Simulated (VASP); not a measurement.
# Eu (Fm-3m) in VASP: a series of runs

Runs on Eu. Level: PBE. Tasks: density of states, electric field gradients.

All numbers are computed with VASP 6.6.1; they aren't measurements. Logs are shortened: lines on timing, memory, paths and dates and some standing lists are left out, and cuts for length are marked.

**1. The cell of the first run**

Symmetry: Fm-3m, No. 225, cubic system. Conventional cell: a = 5.484 Å, b = 5.484 Å, c = 5.484 Å, α = 90.00°, β = 90.00°, γ = 90.00°. Within 5.1 Å of Eu (site symmetry m-3m) lie 12 Eu at 3.88 Å.

**2. Density of states, PBE, collinear spin, ferromagnetic start**

Contents of POSCAR:

```
Eu
1.0
    0.0000000000      2.7418205909      2.7418205909
    2.7418205909      0.0000000000      2.7418205909
    2.7418205909      2.7418205909      0.0000000000
Eu
1
Direct
    0.0000000000      0.0000000000      0.0000000000
```

Contents of INCAR.step1:

```
PREC     = Accurate       # precision mode
ENCUT    = 520            # plane-wave cutoff, eV
EDIFF    = 1E-7           # SCF threshold, eV
ISMEAR   = -1             # smearing method
SIGMA    = 0.03           # smearing width, eV
LREAL    = F              # projectors in reciprocal space
LASPH    = T              # aspherical terms in the spheres
NELM     = 150            # most SCF steps
ALGO     = Normal         # electronic algorithm
ISIF     = 2              # what is computed and relaxed
LWAVE    = F              # write WAVECAR
LCHARG   = T              # write CHGCAR
ISPIN    = 2              # spin polarisation
MAGMOM   = 7              # initial moments
LMAXMIX  = 6              # l up to which the mixer works
GGA      = PE             # functional
NBANDS   = 18             # bands
```

Contents of KPOINTS.step1:

```
regular mesh
0
Gamma
  12 12 12
```

Contents of INCAR.step2:

```
PREC     = Accurate       # precision mode
ENCUT    = 520            # plane-wave cutoff, eV
EDIFF    = 1E-7           # SCF threshold, eV
ISMEAR   = -5             # smearing method
SIGMA    = 0.03           # smearing width, eV
LREAL    = F              # projectors in reciprocal space
LASPH    = T              # aspherical terms in the spheres
NELM     = 150            # most SCF steps
ALGO     = Normal         # electronic algorithm
ISIF     = 2              # what is computed and relaxed
LWAVE    = F              # write WAVECAR
LCHARG   = F              # write CHGCAR
ISPIN    = 2              # spin polarisation
MAGMOM   = 7              # initial moments
LORBIT   = 11             # projections on sites
LMAXMIX  = 6              # l up to which the mixer works
GGA      = PE             # functional
NEDOS    = 1001           # points of the DOS
ICHARG   = 11             # starting density
```

Contents of KPOINTS.step2:

```
regular mesh
0
Gamma
  18 18 18
```

Potentials or basis: VASP PAW PBE potentials, release 64 (Eu).

Run with:

```bash
$ cat potpaw_PBE.64/Eu/POTCAR > POTCAR
$ cp INCAR.step1 INCAR
$ cp KPOINTS.step1 KPOINTS
$ mpirun -np 1 vasp_std > vasp.out
$ cp INCAR.step2 INCAR
$ cp KPOINTS.step2 KPOINTS
$ mpirun -np 1 vasp_std > vasp.out
```

OUTCAR:

```text
PREC = Accurate
   ENCUT = 520
   EDIFF = 1E-7
   ISMEAR = -5
   LREAL = F
   LASPH = T
   NELM = 150
   ISIF = 2
   ISPIN = 2
   LORBIT = 11
   GGA = PE
   ICHARG = 11

 ion  position               nearest neighbor table
   1  0.000  0.000  0.000-

  LATTYP: Found a face centered cubic cell.
 ALAT       =     5.4836411818

  Lattice vectors:

 A1 = (   0.0000000000,   2.7418205909,   2.7418205909)
 A2 = (   2.7418205909,   0.0000000000,   2.7418205909)
 A3 = (   2.7418205909,   2.7418205909,   0.0000000000)

Analysis of symmetry for initial positions (statically):
=====================================================================
 Subroutine PRICEL returns:
 Original cell was already a primitive cell.

 Routine SETGRP: Setting up the symmetry group for a
 face centered cubic supercell.

 Subroutine GETGRP returns: Found 48 space group operations
 (whereof 48 operations were pure point group operations)
 out of a pool of 48 trial point group operations.

The static configuration has the point symmetry O_h .

Analysis of symmetry for dynamics (positions and initial velocities):
=====================================================================
 Subroutine PRICEL returns:
 Original cell was already a primitive cell.

 Routine SETGRP: Setting up the symmetry group for a
 face centered cubic supercell.

 Subroutine GETGRP returns: Found 48 space group operations
 (whereof 48 operations were pure point group operations)
 out of a pool of 48 trial point group operations.

The dynamic configuration has the point symmetry O_h .

Analysis of structural, dynamic, and magnetic symmetry:
=====================================================================
 Subroutine PRICEL returns:
 Original cell was already a primitive cell.

 Routine SETGRP: Setting up the symmetry group for a
 face centered cubic supercell.

 Subroutine GETGRP returns: Found 48 space group operations
 (whereof 48 operations were pure point group operations)
 out of a pool of 48 trial point group operations.

The overall configuration has the point symmetry O_h .

 Subroutine INISYM returns: Found 48 space group operations
 (whereof 48 operations are pure point group operations),
 and found     1 'primitive' translations

----------------------------------------------------------------------------------------

                                     Primitive cell

  volume of cell :      41.2237

  direct lattice vectors                    reciprocal lattice vectors
[... 98 lines left out ...]
   NELECT =      17.0000    total number of electrons
   NUPDOWN=      -1.0000    fix difference up-down
   EMIN   =  10.00;   EMAX   =-10.00  energy-range for DOS
   EFERMI =   0.00;   METHOD = LEGACY
   ISMEAR =    -5;   SIGMA  =   0.03  broadening in eV -4-tet -1-fermi 0-gaus
   EFERMI_NEDOS =   21; number of points for ismear=-14 and -15
   IALGO  =     38    algorithm
   IMIX   =      4    mixing-type and parameters
     AMIX     =   0.40;   BMIX     =  1.00
     AMIX_MAG =   1.60;   BMIX_MAG =  1.00
  volume/ion in A,a.u.               =      41.22       278.19
  Fermi-wavevector in a.u.,A,eV,Ry     =   1.218546  2.302719 20.202686  1.484856
  Thomas-Fermi vector in A             =   2.353829
   LORBIT       =     11    0 simple, 1 ext, 2 COOP (PROOUT), +10 PAW based schemes
   GGA     = PE    functional components
   LHFCALC =     F    Hartree Fock is set to
   AEXX    =    0.0000 exact exchange contribution
   IVDW    =     0    specifies the selected vdW correction
   LEPSILON=     F    determine dielectric tensor
   LRPA    =     F    only Hartree local field effects (RPA)
 spin polarized calculation
 Fermi weights with tetrahedron method with Bloechl corrections
  energy-cutoff  :      520.00
  volume of cell :       41.22
 maximum number of plane-waves:      1127
 NGX is ok and might be reduce to    30

 number of electron      16.9999995 magnetization       7.5502374

 Free energy of the ion-electron system (eV)
  ---------------------------------------------------
  ext. energy  EPLUGINS =         0.00000000
  ---------------------------------------------------
  free energy    TOTEN  =       -11.46196022 eV

  energy without entropy =      -11.46196022  energy(sigma->0) =      -11.46196022

 E-fermi :   2.1222     XC(G=0):  -8.8882

 val. band max:        2.1252149070   @ k =  -0.2778   0.2778   0.0000
 cond. band min:       2.1177749112   @ k =  -0.3333   0.5000   0.1667
 fundamental gap:     -0.0074399958
 Fermi energy:         2.1222219252

 spin component 1

 k-point     1 :       0.0000    0.0000    0.0000
  band No.  band energies     occupation
      1     -39.4493      1.00000
      2     -17.9941      1.00000
      3     -17.9941      1.00000
      4     -17.9941      1.00000
      5      -2.3364      1.00000
      6       1.5633      1.00000
[... 435 lines left out ...]
      5      -1.1193      1.00000
      6       1.5642      1.00000
[... 8 lines left out ...]
     15       4.2705      0.00000
     16       5.5430      0.00000

 [... further k-points ...]

 spin component 2

 k-point     1 :       0.0000    0.0000    0.0000
  band No.  band energies     occupation
      1     -36.2879      1.00000
      2     -15.6110      1.00000
      3     -15.6110      1.00000
      4     -15.6110      1.00000
      5      -1.2998      1.00000
      6       5.1099      0.00000
[... 435 lines left out ...]
      5      -0.0365      1.00000
      6       3.9504      0.00000
[... 8 lines left out ...]
     15       6.7708      0.00000
     16       7.2123      0.00000

 [... further k-points ...]
[... 5 lines left out ...]
  --------------------------------------------------------------------------------------
  -------------------------------------------------------------------------------------
  Total       -0.0704564     -0.0704564     -0.0704564     -0.0000000     -0.0000000      0.0000000
  in kB       -2.7383179     -2.7383179     -2.7383179     -0.0000000     -0.0000000      0.0000000
  external PRESSURE =      -2.7383179 kB  Pullay stress =       0.0000000 kB

 VOLUME and BASIS-vectors are now :
 -----------------------------------------------------------------------------
  energy-cutoff  :      520.00
  volume of cell :       41.22
      direct lattice vectors                 reciprocal lattice vectors
     0.000000000  2.741820591  2.741820591    -0.182360582  0.182360582  0.182360582
     2.741820591  0.000000000  2.741820591     0.182360582 -0.182360582  0.182360582
     2.741820591  2.741820591  0.000000000     0.182360582  0.182360582 -0.182360582

 POSITION                                       TOTAL-FORCE (eV/Angst)
 -----------------------------------------------------------------------------------
      0.00000      0.00000      0.00000         0.000000      0.000000      0.000000
 -----------------------------------------------------------------------------------
    total drift:                               -0.000000     -0.000000      0.000000

  FREE ENERGIE OF THE ION-ELECTRON SYSTEM (eV)
  ---------------------------------------------------
  free  energy   TOTEN  =       -11.4619602227 eV

  energy  without entropy=      -11.4619602227  energy(sigma->0) =      -11.46196022

 total charge

# of ion       s       p       d       f       tot
--------------------------------------------------
    1        2.085   5.706   0.325   6.618  14.733

 magnetization (x)

# of ion       s       p       d       f       tot
--------------------------------------------------
    1       -0.000  -0.087   0.191   6.616   6.719
```

OSZICAR.step1:

```text
N       E                     dE             d eps       ncg     rms          rms(c)
DAV:   1     0.104040603307E+03    0.10404E+03   -0.66826E+03  6408   0.416E+03
DAV:   2     0.683875025539E+01   -0.97202E+02   -0.85885E+02  6686   0.278E+02
DAV:   3    -0.755430918824E+01   -0.14393E+02   -0.14129E+02  7854   0.992E+01
[... 11 lines left out ...]
DAV:  15    -0.114649836221E+02    0.20398E-05   -0.21744E-05  7970   0.980E-02    0.548E-02
DAV:  16    -0.114649842543E+02   -0.63218E-06   -0.32793E-06  8758   0.410E-02    0.125E-02
DAV:  17    -0.114649848201E+02   -0.56574E-06   -0.86699E-07  8594   0.160E-02    0.554E-03
DAV:  18    -0.114649849283E+02   -0.10825E-06   -0.76981E-08  5890   0.274E-03    0.321E-03
DAV:  19    -0.114649849412E+02   -0.12852E-07   -0.69903E-08  4330   0.192E-03
   1 F= -.11464985E+02 E0= -.11462863E+02  d E =-.424343E-02  mag=     7.5502
```

It took 7.8 min on 1 thread of Intel Xeon Platinum 8124M at 3.00GHz (Skylake/Cascade Lake), shared host; peak memory 0.35 GiB.

Results:

* Net moment: 7.55 μB per cell
* Site moments: Eu +6.72 μB
* Valence electrons inside the program's atomic spheres: Eu 14.73

Caveat: spin-orbit coupling is left out, which moves the levels of the heavy elements; tetrahedron occupations give inexact forces and stress in metals. The state reached can hang on the start; a lower one may exist.

(Continued in part 2 of 2.)
